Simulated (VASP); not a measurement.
Set up this calculation in VASP 6.6.1, as the native input.

```
Task                   : single point
Functional             : PBE
Potentials or basis    : VASP PAW PBE potentials, release 64 (Y_sv)
Cutoff                 : 400 eV
k mesh                 : 1 × 1 × 1
Occupations            : fermi-dirac, width 0.1 eV
Spin                   : collinear spin
Starting moments       : [1.0] μB
Dipole correction      : no
Further INCAR settings : ALGO = Normal; EDIFF = 1e-06; NBANDS = 16
```

The structure of Y lies in POSCAR:

```
Y
1.0
    7.6000000000      0.0000000000      0.0000000000
    0.0000000000      8.2000000000      0.0000000000
    0.0000000000      0.0000000000      8.7000000000
Y
1
Direct
    0.1700000000      0.3700000000      0.6300000000
```

The input as run:

INCAR

```
SYSTEM = Y
PREC = Accurate ; ENCUT = 400
EDIFF = 1E-6 ; ISMEAR = -1
SIGMA = 0.1 ; LREAL = .False.
LASPH = .True. ; NELM = 200
ALGO = Normal ; ISIF = 2
LWAVE = .False. ; LCHARG = .True.
ISPIN = 2 ; MAGMOM = 1
LORBIT = 11 ; LMAXMIX = 4
GGA = PE ; LELF = .True.
LVHAR = .True. ; NBANDS = 16
GGA_COMPAT = .False.
```

KPOINTS

```
regular mesh
0
Gamma
  1 1 1
  0 0 0
```

Potentials or basis: VASP PAW PBE potentials, release 64 (Y_sv).

The run is started by

```bash
$ cat potpaw_PBE.64/Y_sv/POTCAR > POTCAR
$ mpirun -np 1 vasp_gam > vasp.out
```

Results of the run:

* Gap between the frontier levels: 0.02 eV
* Net moment: 1.00 μB per cell
* Site moments: Y +0.68 μB
* Valence electrons inside the program's atomic spheres: Y 8.97

Wall time 3.8 min on 1 thread of Intel Xeon 8259CL, with other jobs on the host, peak memory 0.52 GiB.
